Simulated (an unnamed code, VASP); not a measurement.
Two plane-wave programs on AlAs

```
As Al
1.0
     0.00000    2.86765    2.86765
     2.86765    0.00000    2.86765
     2.86765    2.86765    0.00000
As Al
1 1
Direct
  0.75000 0.75000 0.75000
  0.00000 0.00000 0.00000
```

Alike in both runs: task single point; functional PBEsol; k mesh 8 × 8 × 8; occupations fermi-dirac, width 0.05 eV; no spin polarisation.

```csv
,VASP,unnamed code
version,VASP 6.6.1,unnamed code
potentials or method,"VASP PAW PBE potentials, release 64 (As, Al)",unnamed-code PAW
plane-wave cutoff (eV),500,420
valence electrons in the cell,8,18
```

The unnamed code gave:

* gap on the k mesh at the Fermi level (eV): 1.40
* least direct gap on the mesh (eV): 1.66
* pressure (GPa): -2.2

Estimate VASP's values.

gap on the k mesh at the Fermi level (eV): 1.38; least direct gap on the mesh (eV): 1.68; pressure (GPa): -1.9.

VASP's potentials were made for PBE, not for PBEsol. VASP's potentials hold 8 valence electrons a cell and the unnamed code's 18, so a difference there can come from the potentials and not from the codes.

Cost of the runs:

|  | VASP | unnamed code |
| --- | --- | --- |
| wall time | not given | 1.2 s |
| run on | 1 core | 1 thread |
| processor | Intel Xeon Platinum 8488C (Sapphire Rapids) | Intel Xeon at 2.3 GHz |
| launch command | `mpirun -np 1 vasp_std > vasp.out` | `dft run input.yaml --threads 1 --pin off --max-ram 3584MiB --backend cpu --events-out ev --progress --plain --runs-dir out` |

Each run was timed once on a shared host, so it is rough. A run may also have computed things that aren't shown. The unnamed code was a development build.
